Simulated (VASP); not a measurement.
# Mn in VASP: notebook, part 2 of 2

VASP 6.6.1. Earlier steps stand in the parts before.

### 4 Single point, PBE

Contents of INCAR:

```
SYSTEM = Mn
PREC = Accurate
ENCUT = 520
EDIFF = 1E-6
ISMEAR = -1
SIGMA = 0.1
LREAL = .False.
LASPH = .True.
NELM = 80
ALGO = Normal
ISIF = 2
LWAVE = .False.
LCHARG = .True.
GGA = PE
LELF = .True.
LVHAR = .True.
NBANDS = 12
```

Contents of KPOINTS:

```
Automatic mesh
0
Gamma
  15 15 15
  0 0 0
```

Contents of POSCAR:

```
Mn
1.0
    0.0000000000      1.7519522834      1.7519522834
    1.7519522834      0.0000000000      1.7519522834
    1.7519522834      1.7519522834      0.0000000000
Mn
1
Direct
    0.0000000000      0.0000000000      0.0000000000
```

Potentials or basis: VASP PAW PBE potentials, release 64 (Mn_pv).

Started as:

```console
> cat potpaw_PBE.64/Mn_pv/POTCAR > POTCAR
> mpirun -np 1 vasp_std > vasp.out
```

OUTCAR:

```text
SYSTEM = Mn
   PREC = Accurate
   ENCUT = 520
   EDIFF = 1E-6
   ISMEAR = -1
   LREAL = .False.
   LASPH = .True.
   NELM = 80
   ISIF = 2
   GGA = PE

 ion  position               nearest neighbor table
   1  0.000  0.000  0.000-

  LATTYP: Found a face centered cubic cell.
 ALAT       =     3.5039045668

  Lattice vectors:

 A1 = (   0.0000000000,   1.7519522834,   1.7519522834)
 A2 = (   1.7519522834,   0.0000000000,   1.7519522834)
 A3 = (   1.7519522834,   1.7519522834,   0.0000000000)

Analysis of symmetry for initial positions (statically):
=====================================================================
 Subroutine PRICEL returns:
 Original cell was already a primitive cell.

 Routine SETGRP: Setting up the symmetry group for a
 face centered cubic supercell.

 Subroutine GETGRP returns: Found 48 space group operations
 (whereof 48 operations were pure point group operations)
 out of a pool of 48 trial point group operations.

The static configuration has the point symmetry O_h .

Analysis of symmetry for dynamics (positions and initial velocities):
[... 165 lines left out ...]
      1     -37.1611      2.00000
      2     -37.1611      2.00000
      3     -37.1611      2.00000
      4       2.1839      2.00000
      5       9.3471      1.99998
      6       9.3471      1.99998
      7       9.3471      1.99998
      8      11.0331      0.00855
      9      11.0331      0.00855
     10      31.8766      0.00000
     11      37.6864      0.00000
     12      37.6864      0.00000
[... 331 lines left out ...]
 k-point    24 :       0.2000    0.1333    0.0000
  band No.  band energies     occupation
      1     -37.3761      2.00000
      2     -37.2287      2.00000
      3     -37.2225      2.00000
      4       3.7623      2.00000
      5       8.5631      2.00000
      6       9.8564      1.99639
      7       9.9261      1.99277
      8      10.4525      1.17557
      9      11.3079      0.00055
     10      31.1563      0.00000
     11      32.7357      0.00000
     12      34.4246      0.00000

 [... further k-points ...]

------------------------ aborting loop because EDIFF is reached ----------------------------------------

  FORCE on cell =-STRESS in cart. coord.  units (eV):
  Direction    XX          YY          ZZ          XY          YZ          ZX
  --------------------------------------------------------------------------------------
  -------------------------------------------------------------------------------------
  Total       -0.0078716     -0.0078716     -0.0078716     -0.0000000      0.0000000      0.0000000
  in kB       -1.1726769     -1.1726769     -1.1726769     -0.0000000      0.0000000      0.0000000
  external PRESSURE =      -1.1726769 kB  Pullay stress =       0.0000000 kB

 VOLUME and BASIS-vectors are now :
 -----------------------------------------------------------------------------
  energy-cutoff  :      520.00
  volume of cell :       10.75
      direct lattice vectors                 reciprocal lattice vectors
     0.000000000  1.751952283  1.751952283    -0.285395901  0.285395901  0.285395901
     1.751952283  0.000000000  1.751952283     0.285395901 -0.285395901  0.285395901
     1.751952283  1.751952283  0.000000000     0.285395901  0.285395901 -0.285395901

 POSITION                                       TOTAL-FORCE (eV/Angst)
 -----------------------------------------------------------------------------------
      0.00000      0.00000      0.00000        -0.000000      0.000000      0.000000
 -----------------------------------------------------------------------------------
    total drift:                                0.000000     -0.000000      0.000000

  FREE ENERGIE OF THE ION-ELECTRON SYSTEM (eV)
  ---------------------------------------------------
  free  energy   TOTEN  =        -8.9409671922 eV

  energy  without entropy=       -8.8920403331  energy(sigma->0) =       -8.91650376
```

It took 7.7 s on 1 thread of AMD EPYC 9R45 (Zen 5), shared host; peak memory 0.09 GiB.

Results:

| Quantity | Value |
| --- | --- |
| Free energy | -8.9410 eV |
| Pressure | -0.1 GPa |
| Band gap on the k mesh | zero (an odd number of electrons rules out a gap without spin polarisation) |

Levels at points of the mesh, in eV from the Fermi level:
| k point | band 5 | band 6 | band 7 | band 8 | band 9 | band 10 |
| --- | --- | --- | --- | --- | --- | --- |
| (0.00, 0.00, 0.00) | -1.14 | -1.14 | -1.14 | 0.55 | 0.55 | 21.39 |

Caveat: the run has no spin polarisation. Spin polarisation is off, so any magnetic state and its effect on volume and gap are missing.

### 5 Relaxation of cell and atoms, PBE

This run uses another cell than the first one, of 11.75 Å³/atom.

Contents of INCAR:

```
SYSTEM = Mn
PREC = Accurate
ENCUT = 600
EDIFF = 1E-7
ISMEAR = -1
SIGMA = 0.1
LREAL = .False.
LASPH = .True.
NELM = 80
ALGO = Normal
ISIF = 3
LWAVE = .False.
LCHARG = .False.
GGA = PE
IBRION = 2
NSW = 80
EDIFFG = -0.01
```

KPOINTS is that of step 4.

Contents of POSCAR:

```
Mn
1.0
    0.0000000000      1.8043883278      1.8043883278
    1.8043883278      0.0000000000      1.8043883278
    1.8043883278      1.8043883278      0.0000000000
Mn
1
Direct
    0.0000000000      0.0000000000      0.0000000000
```

Started as:

```console
> cat potpaw_PBE.64/Mn_pv/POTCAR > POTCAR
> mpirun -np 1 vasp_std > vasp.out
```

Wall time 40 s (1 thread of AMD EPYC 9R45 (Zen 5), shared host); peak memory 0.11 GiB.

It converged, with:

* Free energy: -8.9417 eV
* Relaxed volume: 10.75 Å³/atom
* Relaxed cell: a = 2.477 Å, b = 2.477 Å, c = 2.477 Å, α = 60.00°, β = 60.00°, γ = 60.00°
* Space group after relaxing (to 0.1 Å): Fm-3m (No. 225)
* Energy gained by relaxing: 69.0 meV/atom
* Ionic steps: 7
* Pressure after relaxing: 0.0 GPa
* Band gap on the k mesh: zero (an odd number of electrons rules out a gap without spin polarisation)

The path:
| step | energy change (eV) | largest force (eV/Å) | pressure (GPa) | volume (Å³) |
| --- | --- | --- | --- | --- |
| 1 | 0.0000 | 0.0000 | -20.29 | 11.75 |
| 2 | 0.1192 | 0.0000 | 50.51 | 9.40 |
| 3 | -0.0689 | 0.0000 | -0.91 | 10.78 |
| 4 | -0.0690 | 0.0000 | -0.17 | 10.75 |
| 5 | -0.0690 | 0.0000 | 0.33 | 10.73 |
| 6 | -0.0690 | 0.0000 | -0.46 | 10.76 |
| 7 | -0.0690 | 0.0000 | 0.02 | 10.75 |

Final structure:
```
Mn
1.0
     0.00000    1.75146    1.75146
     1.75146    0.00000    1.75146
     1.75146    1.75146    0.00000
Mn
1
Cartesian
  0.0000 0.0000 0.0000
```

Levels at points of the mesh, in eV from the Fermi level:
```tsv
k point	band 3	band 4	band 5	band 6	band 7	band 8	band 9	band 10
(0.00, 0.00, 0.00)	-47.65	-8.31	-1.14	-1.14	-1.14	0.55	0.55	21.39
```

Caveat: the run has no spin polarisation. Spin polarisation is off, so any magnetic state and its effect on volume and gap are missing.

### 6 The runs side by side

| task | spin | cell | k mesh | cutoff (eV) | smearing | gap on the mesh (eV) | pressure (GPa) |
| --- | --- | --- | --- | --- | --- | --- | --- |
| single point | collinear, antiferromagnetic start | a = 2.465, b = 2.465, c = 3.314 Å, 2 atoms, atomic positions A | 14 × 14 × 10 | 520 | fermi-dirac 0.05 eV | none | 25.2 |
| single point | off | a = 2.478 Å, angles 60.0°, 1 atom, atomic positions B | 15 × 15 × 15 | 520 | fermi-dirac 0.1 eV | none | -0.1 |
| relaxation of cell and atoms | off | relaxed from a = 2.552 Å, angles 60.0°, 1 atom, atomic positions B | 15 × 15 × 15 | 600 | fermi-dirac 0.1 eV | none | 0.0 |

Alike in all rows: level PBE; potentials or basis VASP PAW PBE potentials, release 64 (Mn_pv).

Caveats: the cell stands under pressure (at least some runs).

Absolute energies hang on the potentials; compare differences alone.
